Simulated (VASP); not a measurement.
# Ta in VASP: single point with PBEsol

Aim: the single point of Ta with PBEsol.

Everything below comes from runs of VASP 6.6.1. Logs are shortened: lines on timing, memory, paths and dates and some standing lists are left out, and cuts for length are marked.

**1. The cell of the first run**

The cell holds a slab with vacuum, 14 atoms: a = 4.642 Å, b = 4.642 Å, c = 28.318 Å, α = 90.00°, β = 90.00°, γ = 60.00°.

**2. Single point, PBEsol**

Input file INCAR:

```
SYSTEM = Ta
PREC = Accurate ; ENCUT = 520
EDIFF = 1E-6 ; ISMEAR = 1
SIGMA = 0.1 ; LREAL = .FALSE.
LASPH = .TRUE. ; NELM = 60
ALGO = Normal ; ISIF = 2
LWAVE = .FALSE. ; LCHARG = .FALSE.
LDIPOL = .TRUE. ; IDIPOL = 3
DIPOL = 0.5 0.5 0.500 ; GGA = PS
NBANDS = 90
```

Input file KPOINTS:

```
Automatic mesh
0
G
  8 8 1
  0 0 0
```

Input file POSCAR:

```
Ta
1.0
    4.6418128367      0.0000000003      0.0000000000
    2.3209064181      4.0199278364      0.0000000000
    0.0000000000      0.0000000000     28.3175790090
Ta
14
Direct
    0.6666666667      0.6666666667      0.2927014116
    0.0000000000      0.0000000000      0.3188743787
    0.3333333333      0.3333333333      0.3461224678
    0.6666666667      0.6666666667      0.3848574072
    0.0000000000      0.0000000000      0.4155230400
    0.3333333333      0.3333333333      0.4487163391
    0.6666666667      0.6666666667      0.4848288225
    0.0000000000      0.0000000000      0.5151710360
    0.3333333333      0.3333333333      0.5512836911
    0.6666666667      0.6666666667      0.5844769769
    0.0000000000      0.0000000000      0.6151426346
    0.3333333333      0.3333333333      0.6538775000
    0.6666666667      0.6666666667      0.6811255229
    0.0000000000      0.0000000000      0.7072987717
```

Potentials or basis: VASP PAW PBE potentials, release 64 (Ta_pv).

On the command line:

```sh
cat potpaw_PBE.64/Ta_pv/POTCAR > POTCAR
mpirun -np 1 vasp_std > vasp.out
```

OUTCAR:

```text
SYSTEM = Ta
   PREC = Accurate
   ENCUT = 520
   EDIFF = 1E-6
   ISMEAR = 1
   LREAL = .FALSE.
   LASPH = .TRUE.
   NELM = 60
   ISIF = 2
   GGA = PS

 ion  position               nearest neighbor table
   1  0.667  0.667  0.293-   4 2.61   2 2.78   2 2.78   2 2.78   3 3.08   3 3.08   3 3.08
   2  0.000  0.000  0.319-   5 2.74   1 2.78   1 2.78   1 2.78   3 2.79   3 2.79   3 2.79   4 3.27
                             4 3.27   4 3.27
   3  0.333  0.333  0.346-   2 2.79   2 2.79   2 2.79   4 2.90   4 2.90   4 2.90   6 2.91   1 3.08
                             1 3.08   1 3.08   5 3.32   5 3.32   5 3.32
   4  0.667  0.667  0.385-   1 2.61   5 2.82   5 2.82   5 2.82   7 2.83   3 2.90   3 2.90   3 2.90
                             6 3.23   6 3.23   6 3.23   2 3.27   2 3.27   2 3.27
   5  0.000  0.000  0.416-   2 2.74   4 2.82   4 2.82   4 2.82   8 2.82   6 2.84   6 2.84   6 2.84
                             7 3.32   7 3.32   7 3.32   3 3.32   3 3.32   3 3.32
   6  0.333  0.333  0.449-   5 2.84   5 2.84   5 2.84   7 2.87   7 2.87   7 2.87   9 2.90   3 2.91
                             4 3.23   4 3.23   4 3.23   8 3.27   8 3.27   8 3.27
   7  0.667  0.667  0.485-   8 2.81   8 2.81   8 2.81  10 2.82   4 2.83   6 2.87   6 2.87   6 2.87
                             9 3.27   9 3.27   9 3.27   5 3.32   5 3.32   5 3.32
   8  0.000  0.000  0.515-   7 2.81   7 2.81   7 2.81   5 2.82  11 2.83   9 2.87   9 2.87   9 2.87
                             6 3.27   6 3.27   6 3.27  10 3.32  10 3.32  10 3.32
   9  0.333  0.333  0.551-  10 2.84  10 2.84  10 2.84   8 2.87   8 2.87   8 2.87   6 2.90  12 2.91
                            11 3.23  11 3.23  11 3.23   7 3.27   7 3.27   7 3.27
  10  0.667  0.667  0.584-  13 2.74  11 2.82  11 2.82  11 2.82   7 2.82   9 2.84   9 2.84   9 2.84
                             8 3.32   8 3.32   8 3.32  12 3.32  12 3.32  12 3.32
  11  0.000  0.000  0.615-  14 2.61  10 2.82  10 2.82  10 2.82   8 2.83  12 2.90  12 2.90  12 2.90
                             9 3.23   9 3.23   9 3.23  13 3.27  13 3.27  13 3.27
  12  0.333  0.333  0.654-  13 2.79  13 2.79  13 2.79  11 2.90  11 2.90  11 2.90   9 2.91  14 3.08
                            14 3.08  14 3.08  10 3.32  10 3.32  10 3.32
  13  0.667  0.667  0.681-  10 2.74  14 2.78  14 2.78  14 2.78  12 2.79  12 2.79  12 2.79  11 3.27
                            11 3.27  11 3.27
  14  0.000  0.000  0.707-  11 2.61  13 2.78  13 2.78  13 2.78  12 3.08  12 3.08  12 3.08

  LATTYP: Found a hexagonal cell.
 ALAT       =     4.6418128368
 C/A-ratio  =     6.1005430432

  Lattice vectors:

 A1 = (  -2.3209064181,  -4.0199278364,   0.0000000000)
 A2 = (   4.6418128367,   0.0000000003,   0.0000000000)
 A3 = (   0.0000000000,   0.0000000000,  28.3175790090)

Analysis of symmetry for initial positions (statically):
=====================================================================
 Subroutine PRICEL returns:
 Original cell was already a primitive cell.

 Routine SETGRP: Setting up the symmetry group for a
 hexagonal supercell.

 Subroutine GETGRP returns: Found 12 space group operations
[... 160 lines left out ...]
 Methfessel and Paxton  Order N= 1 SIGMA  =   0.10
  energy-cutoff  :      520.00
  volume of cell :      528.40
 maximum number of plane-waves:     14275
   NGX = 17   NGY = 17   NGZ =105

 dipolmoment           0.000000      0.000000     -0.000000 electrons x Angstroem

 number of electron     154.0000025 magnetization

 dipolmoment           0.000000      0.000000      0.000277 electrons x Angstroem

 Free energy of the ion-electron system (eV)
  ---------------------------------------------------
  ext. energy  EPLUGINS =         0.00000000
  ---------------------------------------------------
  free energy    TOTEN  =      -168.71220893 eV

  energy without entropy =     -168.69761423  energy(sigma->0) =     -168.70734403

 E-fermi :   0.6237     XC(G=0):  -6.7543

 val. band max:        0.6231973020   @ k =   0.3750   0.0000   0.0000
 cond. band min:       0.6292979604   @ k =   0.3750   0.0000   0.0000
 fundamental gap:      0.0061006584
 Fermi energy:         0.6236891328

 k-point     1 :       0.0000    0.0000    0.0000
  band No.  band energies     occupation
      1     -33.7719      2.00000
      2     -33.7694      2.00000
      3     -33.5450      2.00000
      4     -33.5450      2.00000
      5     -33.5426      2.00000
      6     -33.5426      2.00000
[... 909 lines left out ...]
     88       2.4030     -0.00000
     89       2.5778     -0.00000
 [bands above 89 left out]

------------------------ aborting loop because EDIFF is reached ----------------------------------------

 vacuum level on the upper side and lower side of the slab       (xc-potential included)        -0.142        -0.145

  FORCE on cell =-STRESS in cart. coord.  units (eV):
  Direction    XX          YY          ZZ          XY          YZ          ZX
  --------------------------------------------------------------------------------------
  -------------------------------------------------------------------------------------
  Total       -4.2166113     -4.2166113      0.3654441     -0.0000000      0.0000000      0.0000000
  in kB      -12.7853359    -12.7853359      1.1080758     -0.0000000      0.0000000      0.0000000
  external PRESSURE =      -8.1541987 kB  Pullay stress =       0.0000000 kB

 VOLUME and BASIS-vectors are now :
 -----------------------------------------------------------------------------
  energy-cutoff  :      520.00
  volume of cell :      528.40
      direct lattice vectors                 reciprocal lattice vectors
     4.641812837  0.000000000  0.000000000     0.215433072 -0.124380342  0.000000000
     2.320906418  4.019927836  0.000000000    -0.000000000  0.248760684  0.000000000
     0.000000000  0.000000000 28.317579009     0.000000000  0.000000000  0.035313753

 POSITION                                       TOTAL-FORCE (eV/Angst)
 -----------------------------------------------------------------------------------
      4.64181      2.67995      8.28860        -0.000000     -0.000000     -0.038652
      0.00000      0.00000      9.02975        -0.000000      0.000000     -0.009230
      2.32091      1.33998      9.80135        -0.000000      0.000000      0.005350
      4.64181      2.67995     10.89823         0.000000      0.000000      0.013024
      0.00000      0.00000     11.76661         0.000000      0.000000     -0.005476
      2.32091      1.33998     12.70656         0.000000      0.000000     -0.000046
      4.64181      2.67995     13.72918        -0.000000     -0.000000     -0.003255
      0.00000      0.00000     14.58840         0.000000      0.000000      0.003255
      2.32091      1.33998     15.61102        -0.000000      0.000000      0.000046
      4.64181      2.67995     16.55097        -0.000000     -0.000000      0.005476
      0.00000      0.00000     17.41935        -0.000000      0.000000     -0.013024
      2.32091      1.33998     18.51623         0.000000     -0.000000     -0.005350
      4.64181      2.67995     19.28783         0.000000      0.000000      0.009230
      0.00000      0.00000     20.02899         0.000000      0.000000      0.038652
 -----------------------------------------------------------------------------------
    total drift:                               -0.000000     -0.000000      0.040836

  FREE ENERGIE OF THE ION-ELECTRON SYSTEM (eV)
  ---------------------------------------------------
  free  energy   TOTEN  =      -168.7122089257 eV

  energy  without entropy=     -168.6976142304  energy(sigma->0) =     -168.70734403

 vacuum level on the upper side and lower side of the slab         4.358         4.355
```

OSZICAR:

```text
N       E                     dE             d eps       ncg     rms          rms(c)
DAV:   1     0.148584864208E+04    0.14858E+04   -0.88439E+04  2280   0.158E+03
DAV:   2    -0.105661514553E+03   -0.15915E+04   -0.15648E+04  2052   0.444E+02
DAV:   3    -0.178900325490E+03   -0.73239E+02   -0.70018E+02  2384   0.783E+01
[... 26 lines left out ...]
DAV:  30    -0.168712188595E+03   -0.20382E-04   -0.15811E-06  1360   0.259E-03    0.246E-03
DAV:  31    -0.168712200272E+03   -0.11678E-04   -0.76382E-07  1262   0.187E-03    0.120E-03
DAV:  32    -0.168712206520E+03   -0.62471E-05   -0.43441E-07  1240   0.176E-03    0.336E-04
DAV:  33    -0.168712208376E+03   -0.18568E-05   -0.11759E-07  1160   0.688E-04    0.160E-04
DAV:  34    -0.168712208926E+03   -0.54934E-06   -0.51352E-08  1076   0.387E-04
   1 F= -.16871221E+03 E0= -.16870734E+03  d E =-.145947E-01
```

It took 52 min on 1 thread of Intel Xeon 8259CL, shared host; peak memory 0.79 GiB.

What came out:

```yaml
Free_energy: -168.7122 eV
Largest_force: 0.039 eV/Å
Band_gap_on_the_k_mesh: zero (bands 77 and 78 overlap by 0.12 eV)
```

Forces on the atoms (eV/Å):
```
Ta   0.000  0.000 -0.039
Ta   0.000  0.000 -0.009
Ta   0.000  0.000  0.005
Ta   0.000  0.000  0.013
Ta   0.000  0.000 -0.005
Ta   0.000  0.000  0.000
Ta   0.000  0.000 -0.003
Ta   0.000  0.000  0.003
Ta   0.000  0.000  0.000
Ta   0.000  0.000  0.005
Ta   0.000  0.000 -0.013
Ta   0.000  0.000 -0.005
Ta   0.000  0.000  0.009
Ta   0.000  0.000  0.039
```

Caveat: the PAW data sets were made with another functional, which shifts forces and pressure a little; spin-orbit coupling is left out, which moves the levels of the heavy elements.
